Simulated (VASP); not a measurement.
# P (R-3m) in VASP: settings compared, part 3 of 4

VASP 6.6.1. The steps go on from the part before.

## 5. Relaxation of cell and atoms, BLYP+D3(BJ)

This run uses another cell than the first one, of 16.14 Å³/atom.

Contents of INCAR:

```
AGGAC    = 1.0          
AGGAX    = 1.0          
ALDAC    = 0.0          
ALDAX    = 1.0          
ALGO     = Normal         # electronic algorithm
EDIFF    = 1E-7           # SCF threshold, eV
EDIFFG   = -0.03          # ionic threshold
ENCUT    = 500            # plane-wave cutoff, eV
GGA      = B5             # functional
GGA_COMPAT= F            
IBRION   = 2              # ionic algorithm
ISIF     = 3              # what is computed and relaxed
ISMEAR   = -1             # smearing method
IVDW     = 12             # dispersion correction
LASPH    = T              # aspherical terms in the spheres
LCHARG   = F              # write CHGCAR
LREAL    = F              # projectors in reciprocal space
LWAVE    = F              # write WAVECAR
NELM     = 120            # most SCF steps
NELMIN   = 4            
NSW      = 80             # ionic steps
PREC     = Accurate       # precision mode
SIGMA    = 0.05           # smearing width, eV
VDW_A1   = 0.4298       
VDW_A2   = 4.2359       
VDW_S6   = 1.0          
VDW_S8   = 2.6996
```

Contents of KPOINTS:

```
k-points
0
Gamma
  8 8 8
```

Contents of POSCAR:

```
P
1.0
    1.7257251800      0.9963479000      3.1296800100
   -1.7257251800      0.9963479000      3.1296800100
    0.0000000000     -1.9926957900      3.1296800100
P
2
Direct
    0.2270802500      0.2270802500      0.2270802500
    0.7729197500      0.7729197500      0.7729197500
```

Potentials or basis: VASP PAW PBE potentials, release 64 (P).

Run with:

```sh
$ cat potpaw_PBE.64/P/POTCAR > POTCAR
$ mpirun -np 1 vasp_std > vasp.out
```

OUTCAR:

```text
EDIFF = 1E-7
   EDIFFG = -0.03
   ENCUT = 500
   GGA = B5
   IBRION = 2
   ISIF = 3
   ISMEAR = -1
   IVDW = 12
   LASPH = T
   LREAL = F
   NELM = 120
   NELMIN = 4
   NSW = 80
   PREC = Accurate
 IVDW          = 12

 ion  position               nearest neighbor table
   1  0.227  0.227  0.227-   2 2.29   2 2.29   2 2.29   2 2.82   2 2.82   2 2.82
   2  0.773  0.773  0.773-   1 2.29   1 2.29   1 2.29   1 2.82   1 2.82   1 2.82

  LATTYP: Found a trigonal (rhomboedric) cell.
 ALAT       =     3.7102201417
 COS(alpha) =     0.5673129373

  Lattice vectors:

 A1 = (   1.7257251800,   0.9963479000,   3.1296800100)
 A2 = (  -1.7257251800,   0.9963479000,   3.1296800100)
 A3 = (   0.0000000000,  -1.9926957900,   3.1296800100)

Analysis of symmetry for initial positions (statically):
=====================================================================
 Subroutine PRICEL returns:
 Original cell was already a primitive cell.

 Routine SETGRP: Setting up the symmetry group for a
 trigonal (rhombohedral) supercell.

 Subroutine GETGRP returns: Found 12 space group operations
 (whereof 12 operations were pure point group operations)
 out of a pool of 12 trial point group operations.

The static configuration has the point symmetry D_3d.

Analysis of symmetry for dynamics (positions and initial velocities):
=====================================================================
 Subroutine PRICEL returns:
 Original cell was already a primitive cell.

 Routine SETGRP: Setting up the symmetry group for a
 trigonal (rhombohedral) supercell.

 Subroutine GETGRP returns: Found 12 space group operations
 (whereof 12 operations were pure point group operations)
 out of a pool of 12 trial point group operations.

The dynamic configuration has the point symmetry D_3d.

 Subroutine INISYM returns: Found 12 space group operations
 (whereof 12 operations are pure point group operations),
 and found     1 'primitive' translations

----------------------------------------------------------------------------------------

                                     Primitive cell

  volume of cell :      32.2875

  direct lattice vectors                    reciprocal lattice vectors
     1.725725180  0.996347900  3.129680010     0.289733270  0.167277582  0.106507161
    -1.725725180  0.996347900  3.129680010    -0.289733270  0.167277582  0.106507161
     0.000000000 -1.992695790  3.129680010     0.000000000 -0.334555163  0.106507162

  length of vectors
     3.710220142  3.710220142  3.710220139     0.351099605  0.351099605  0.351099605

  position of ions in fractional coordinates (direct lattice)
     0.227080250  0.227080250  0.227080250
     0.772919750  0.772919750  0.772919750

  ion indices of the primitive-cell ions
   primitive index   ion index
                 1           1
                 2           2

----------------------------------------------------------------------------------------

 KPOINTS: k-points

Automatic generation of k-mesh.
 Grid dimensions read from file:
 generate k-points for:    8    8    8

 Generating k-lattice:

  Cartesian coordinates                     Fractional coordinates (reciprocal lattice)
     0.036216659  0.020909698  0.013313395     0.125000000  0.000000000  0.000000000
    -0.036216659  0.020909698  0.013313395     0.000000000  0.125000000  0.000000000
     0.000000000 -0.041819395  0.013313395     0.000000000  0.000000000  0.125000000

  Length of vectors
     0.043887451  0.043887451  0.043887451

  Shift w.r.t. Gamma in fractional coordinates (k-lattice)
     0.000000000  0.000000000  0.000000000

 Subroutine IBZKPT returns following result:
 ===========================================

 Found     65 irreducible k-points:

 Following reciprocal coordinates:
            Coordinates               Weight
  0.000000  0.000000  0.000000      1.000000
  0.125000  0.000000  0.000000      6.000000
  0.250000  0.000000  0.000000      6.000000
  0.375000  0.000000  0.000000      6.000000
  0.500000  0.000000  0.000000      3.000000
  0.125000  0.125000  0.000000      6.000000
[... 16 lines left out ...]
  0.250000  0.125000  0.125000      6.000000
  0.375000  0.125000  0.125000      6.000000
 [... further k-points ...]
   k-points           NKPTS =     65   k-points in BZ     NKDIM =     65   number of bands    NBANDS=      9
   number of dos      NEDOS =    301   number of ions     NIONS =      2
   total plane-waves  NPLWV =  21952
   dimension x,y,z NGX =    28 NGY =   28 NGZ =   28
   dimension x,y,z NGXF=    56 NGYF=   56 NGZF=   56
   ions per type =               2
   NGX,Y,Z   is equivalent  to a cutoff of  12.55, 12.55, 12.55 a.u.
   NGXF,Y,Z  is equivalent  to a cutoff of  25.09, 25.09, 25.09 a.u.
 SYSTEM =  unknown system
   PREC   = accura    normal or accurate (medium, high low for compatibility)
   ISTART =      0    job   : 0-new  1-cont  2-samecut
   ICHARG =      2    charge: 1-file 2-atom 10-const
   ISPIN  =      1    spin polarized calculation?
   LNONCOLLINEAR =      F non collinear calculations
   LSORBIT =      F    spin-orbit coupling
   LASPH  =      T    aspherical Exc in radial PAW
   ENCUT  =  500.0 eV  36.75 Ry    6.06 a.u.   6.76  6.76  6.76*2*pi/ulx,y,z
   NELM   =    120;   NELMIN=  4; NELMDL= -5     # of ELM steps
   EDIFF  = 0.1E-06   stopping-criterion for ELM
   LREAL  =      F    real-space projection
   EDIFFG = -.3E-01   stopping-criterion for IOM
   NSW    =     80    number of steps for IOM
   IBRION =      2    ionic relax: 0-MD 1-quasi-New 2-CG
   NFREE  =      1    steps in history (QN), initial steepest desc. (CG)
   ISIF   =      3    stress and relaxation
   ISYM   =      2    0-nonsym 1-usesym 2-fastsym
   POTIM  = 0.5000    time-step for ionic-motion
   TEBEG  =    0.0;   TEEND  =   0.0 temperature during run
   PSTRESS=    0.0 pullay stress
   NELECT =      10.0000    total number of electrons
   NUPDOWN=      -1.0000    fix difference up-down
   EMIN   =  10.00;   EMAX   =-10.00  energy-range for DOS
   EFERMI =   0.00;   METHOD = LEGACY
   ISMEAR =    -1;   SIGMA  =   0.05  broadening in eV -4-tet -1-fermi 0-gaus
   EFERMI_NEDOS =   21; number of points for ismear=-14 and -15
   IALGO  =     38    algorithm
   IMIX   =      4    mixing-type and parameters
     AMIX     =   0.40;   BMIX     =  1.00
     AMIX_MAG =   1.60;   BMIX_MAG =  1.00
  volume/ion in A,a.u.               =      16.14       108.94
  Fermi-wavevector in a.u.,A,eV,Ry     =   1.107636  2.093128 16.692396  1.226857
  Thomas-Fermi vector in A             =   2.244152
   LORBIT       =      0    0 simple, 1 ext, 2 COOP (PROOUT), +10 PAW based schemes
   GGA     = B5    functional components
   LHFCALC =     F    Hartree Fock is set to
   AEXX    =    0.0000 exact exchange contribution
   IVDW    =    12    specifies the selected vdW correction
   LEPSILON=     F    determine dielectric tensor
   LRPA    =     F    only Hartree local field effects (RPA)
 conjugate gradient relaxation of ions
 non-spin polarized calculation
  energy-cutoff  :      500.00
  volume of cell :       32.29
 maximum number of plane-waves:       834
   NGX = 13   NGY = 13   NGZ = 13

--------------------------------------- Ionic step        1  -------------------------------------------

 number of electron      10.0000000 magnetization

 Free energy of the ion-electron system (eV)
  ---------------------------------------------------
  ext. energy  EPLUGINS =         0.00000000
  ---------------------------------------------------
  free energy    TOTEN  =        -8.93170415 eV

  energy without entropy =       -8.92889635  energy(sigma->0) =       -8.93030025

------------------------ aborting loop because EDIFF is reached ----------------------------------------

 Edisp (eV)   -1.88214

 E8    (eV) :    -1.2955
[... 111 lines left out ...]
--------------------------------------- Ionic step        4  -------------------------------------------

 number of electron      10.0000000 magnetization

 Free energy of the ion-electron system (eV)
  ---------------------------------------------------
  ext. energy  EPLUGINS =         0.00000000
  ---------------------------------------------------
  free energy    TOTEN  =        -8.93982248 eV

  energy without entropy =       -8.93754823  energy(sigma->0) =       -8.93868535

 E-fermi :   9.5103     XC(G=0): -10.0304

 val. band max:        9.4687278527   @ k =   0.5000   0.5000   0.5000
 cond. band min:       9.5824608227   @ k =   0.3750   0.3750   0.3750
 fundamental gap:      0.1137329700
 Fermi energy:         9.5103322833

 k-point     1 :       0.0000    0.0000    0.0000
  band No.  band energies     occupation
      1      -7.0549      2.00000
      2       5.6225      2.00000
      3       6.2850      2.00000
      4       6.3849      2.00000
      5       6.3849      2.00000
      6      10.8018      0.00000
      7      12.0627      0.00000
      8      12.0627      0.00000
      9      15.2965      0.00000
[... 265 lines left out ...]
 k-point    24 :       0.3750    0.1250    0.1250
  band No.  band energies     occupation
      1      -5.6535      2.00000
      2       0.7440      2.00000
      3       4.1265      2.00000
      4       6.0986      2.00000
      5       9.4049      1.78349
      6       9.9105      0.00067
      7      10.2318      0.00000
      8      13.1469      0.00000
      9      14.9835      0.00000

 [... further k-points ...]

------------------------ aborting loop because EDIFF is reached ----------------------------------------

 Edisp (eV)   -1.87465

 E8    (eV) :    -1.2905
[... 25 lines left out ...]
  FREE ENERGIE OF THE ION-ELECTRON SYSTEM (eV)
  ---------------------------------------------------
  free  energy   TOTEN  =       -10.8144716846 eV

  energy  without entropy=      -10.8121974383  energy(sigma->0) =      -10.81333456

 reached required accuracy - stopping structural energy minimisation
```

Wall time 64 s (1 thread of Intel Xeon 8481C, shared host); peak memory 0.16 GiB.

Results:

- Free energy: -10.8145 eV
- Relaxed volume: 16.21 Å³/atom
- Relaxed cell: a = 3.705 Å, b = 3.705 Å, c = 3.705 Å, α = 55.76°, β = 55.76°, γ = 55.76°
- Space group after relaxing (to 0.1 Å): R-3m (No. 166)
- Energy gained by relaxing: 0.3 meV/atom
- Ionic steps: 4
- Pressure after relaxing: -0.1 GPa
- Band gap on the k mesh: zero (bands 5 and 6 overlap by 0.37 eV)
- Dispersion energy per atom: -0.937 eV

Forces in eV/Å, atoms in the order of the input:
```
P    0.000  0.000 -0.003
P    0.000  0.000  0.003
```

Stress tensor (GPa, compression positive):
```
-0.08  0.00  0.00
 0.00 -0.08  0.00
 0.00  0.00 -0.29
```

The path:
```
step  energy change (eV)  largest force (eV/Å)  pressure (GPa)  volume (Å³)
   1              0.0000                0.0253            0.35        32.29
   2             -0.0004                0.0297           -0.23        32.45
   3             -0.0004                0.0263           -0.19        32.44
   4             -0.0006                0.0025           -0.15        32.42
```

Final structure:
```
CELL_PARAMETERS angstrom
1.73244 1.00022 3.11811
-1.73244 1.00022 3.11811
0.00000 -2.00045 3.11811
ATOMIC_POSITIONS crystal
P 0.22712 0.22712 0.22712
P 0.77288 0.77288 0.77288
```

Caveat: the PAW data sets were made with another functional, which shifts forces and pressure a little.

(Continued in part 4 of 4.)

The gap in the log of VASP goes by the Fermi energy; the results here count the filled bands.